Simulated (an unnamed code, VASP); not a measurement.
AlCo in VASP and in the unnamed code

INCAR

```
SYSTEM = AlCo
PREC = Accurate ; ENCUT = 690
EDIFF = 1E-6 ; ISMEAR = 0
SIGMA = 0.1 ; LREAL = .False.
LASPH = .True. ; NELM = 200
ALGO = Normal ; ISIF = 2
LWAVE = .False. ; LCHARG = .True.
ISPIN = 2 ; MAGMOM = 0 0 3 3
LORBIT = 11 ; LMAXMIX = 4
GGA = PE ; LELF = .True.
LVHAR = .True. ; NBANDS = 32
GGA_COMPAT = .False.
```

KPOINTS

```
regular mesh
0
Gamma
  6 6 4
  0 0 0
```

POSCAR

```
AlCo
1.0
    3.6751274200      0.0000000000      0.0000000000
   -1.8375637100      3.1827537100      0.0000000000
    0.0000000000      0.0000000000      4.3430052800
Al Co
2 2
Direct
    0.3333333300      0.6666666700      0.2500000000
    0.6666666700      0.3333333300      0.7500000000
    0.0000000000      0.0000000000      0.5000000000
    0.0000000000      0.0000000000      0.0000000000
```

Input for the unnamed code:

```yaml
crystal:
  lattice:
    - [3.67512742, 0.0, 0.0]
    - [-1.83756371, 3.18275371, 0.0]
    - [0.0, 0.0, 4.34300528]
  atoms:
    - { symbol: Al, position: [0.33333333, 0.66666667, 0.25] }
    - { symbol: Al, position: [0.66666667, 0.33333333, 0.75] }
    - { symbol: Co, position: [0.0, 0.0, 0.5], spin: 3.0 }
    - { symbol: Co, position: [0.0, 0.0, 0.0], spin: 3.0 }
basis:
  ecutwfc: 420
kpoints:
  mp_grid: { grid: [6, 6, 4] }
hamiltonian:
  xc: pbe
scf:
  occupations: { method: gaussian, width: 0.1 }
  lower_state_search: "off"
output:
  forces: true
  stress: true
  eigenvalues: true
  populations: true
magnetization:
  spin_polarized: true
```

Change from the starting cell: species swapped into the InCu type (P6_3/mmc, No. 194).

Alike in both runs: task single point; functional PBE; k mesh 6 × 6 × 4; occupations gaussian, width 0.1 eV; collinear spin.

|  | VASP | unnamed code |
| --- | --- | --- |
| version | VASP 6.6.1 | unnamed code |
| potentials or method | VASP PAW PBE potentials, release 64 (Al, Co_sv) | scalar-relativistic, plane waves, PAW |
| plane-wave cutoff (eV) | 690 | 420 |
| valence electrons in the cell | 40 | 40 |

|  | VASP | unnamed code | unnamed code less VASP |
| --- | --- | --- | --- |
| gap on the k mesh at the Fermi level (eV) | none | none | - |
| pressure (GPa) | 20.7 | 21.2 | +0.55 |
| traceless stress, the component that is largest in VASP (GPa) | 6.66 | 6.75 | +0.089 |
| net moment per atom (μB) | 0.31 | 0.31 | -0.001 |

A gap of «none» marks a metal or a gap that the smearing closes. The functional is the same, so the differences come from potentials, cutoffs and numerics.

The k mesh is coarse, so the values compare programs but aren't converged.

Cost of the runs:

|  | VASP | unnamed code |
| --- | --- | --- |
| wall time | not given | 4.3 s |
| run on | 1 core | 1 thread |
| processor | Intel Xeon Platinum 8259CL (Skylake/Cascade Lake) | Arm Neoverse V2 |
| launch command | `mpirun -np 1 vasp_std > vasp.out` | `dft run input.yaml --threads 1 --pin off --max-ram 2560MiB --backend cpu --events-out ev --progress --plain --runs-dir out` |

Each time is that of a single run on a shared host, so it is rough. A run may also have computed things that aren't shown. The unnamed code was a development build.
